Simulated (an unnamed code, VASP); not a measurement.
This is a calculation of Ge for the unnamed code.

input.yaml

```yaml
crystal:
  lattice:
    - [0.0, 2.923714618, 5.1829841015]
    - [2.6651127723, 0.0, 5.1829841015]
    - [2.6651127723, 2.923714618, 0.0]
  atoms:
    - { symbol: Ge, position: [0.72649, 0.27351, 0.72649] }
    - { symbol: Ge, position: [0.27351, 0.72649, 0.27351] }
    - { symbol: Ge, position: [0.218133, 0.218133, 0.781867] }
    - { symbol: Ge, position: [0.781867, 0.781867, 0.218133] }
hamiltonian:
  xc: r2scan
  pseudopotentials: { kind: paw }
kpoints:
  mp_grid: { grid: [7, 7, 7] }
scf:
  occupations: { method: fermi_dirac, width: 0.05 }
output:
  forces: true
  stress: true
  eigenvalues: true
```

Potentials or basis: unnamed-code PAW.

Command:

```console
$ dft run input.yaml --threads 2 --pin off --max-ram 5632MiB --backend cpu --events-out ev --progress --plain --runs-dir out
```

Set up the same calculation for VASP 6.6.1. Potentials there: VASP PAW PBE potentials, release 64 (Ge_d).

As run (the cutoff follows the program's own potentials):

Contents of POSCAR:

```
Ge
1.0
    0.0000000000      2.9237146180      5.1829841015
    2.6651127723      0.0000000000      5.1829841015
    2.6651127723      2.9237146180      0.0000000000
Ge
4
Direct
    0.7264900000      0.2735100000      0.7264900000
    0.2735100000      0.7264900000      0.2735100000
    0.2181330000      0.2181330000      0.7818670000
    0.7818670000      0.7818670000      0.2181330000
```

File INCAR.step1:

```
SYSTEM = Ge
PREC     = Accurate       ! precision mode
ENCUT    = 520            ! plane-wave cutoff, eV
ISMEAR   = -1             ! smearing method
SIGMA    = 0.05           ! smearing width, eV
LREAL    = .FALSE.        ! projectors in reciprocal space
LASPH    = .TRUE.         ! aspherical terms in the spheres
NELM     = 60             ! most SCF steps
NBANDS   = 36             ! bands
GGA      = PE             ! functional
ALGO     = Normal         ! electronic algorithm
EDIFF    = 1E-4           ! SCF threshold, eV
LWAVE    = .TRUE.         ! write WAVECAR
LCHARG   = .FALSE.        ! write CHGCAR
```

File INCAR.step2:

```
SYSTEM = Ge
PREC     = Accurate       ! precision mode
ENCUT    = 520            ! plane-wave cutoff, eV
EDIFF    = 1E-7           ! SCF threshold, eV
ISMEAR   = -1             ! smearing method
SIGMA    = 0.05           ! smearing width, eV
LREAL    = .FALSE.        ! projectors in reciprocal space
LASPH    = .TRUE.         ! aspherical terms in the spheres
NELM     = 60             ! most SCF steps
ALGO     = Normal         ! electronic algorithm
ISIF     = 2              ! what is computed and relaxed
LWAVE    = .FALSE.        ! write WAVECAR
LCHARG   = .TRUE.         ! write CHGCAR
METAGGA  = R2SCAN         ! meta-GGA
LMIXTAU  = .TRUE.       
LELF     = .TRUE.         ! ELF
LVHAR    = .TRUE.       
NBANDS   = 36             ! bands
ISTART   = 1
```

Contents of KPOINTS:

```
regular mesh
0
G
  7 7 7
  0 0 0
```

Potentials or basis: VASP PAW PBE potentials, release 64 (Ge_d).

Command:

```sh
$ cat potpaw_PBE.64/Ge_d/POTCAR > POTCAR
$ cp INCAR.step1 INCAR
$ mpirun -np 1 vasp_std > vasp.out
$ cp INCAR.step2 INCAR
$ mpirun -np 1 vasp_std > vasp.out
```

Both were run:

|  | VASP | unnamed code | unnamed code less VASP |
| --- | --- | --- | --- |
| gap on the k mesh at the Fermi level (eV) | none | none | - |
| pressure (GPa) | -4.8 | -4.7 | +0.11 |
| traceless stress, the component that is largest in VASP (GPa) | -0.92 | -0.92 | 0.000 |
| rms of the force components (eV/Å) | 0.035 | 0.035 | +0.0004 |

VASP's potentials were made for PBE, not for r2SCAN. Atom by atom the forces differ by 0.000 eV/Å (rms over components). A gap of «none» marks a metal or a gap that the smearing closes. With one functional, cell and mesh, what is left measures potentials, basis and numerics.

Cost of the runs:

- unnamed code: 23 s of wall time on 2 threads of an Arm Neoverse N1, started by `dft run input.yaml --threads 2 --pin off --max-ram 5632MiB --backend cpu --events-out ev --progress --plain --runs-dir out`.

Each time is that of a single run on a host shared with other jobs, which can slow it. A run may also have computed things that aren't shown. The unnamed code was a development build. These times show the scale of the cost.
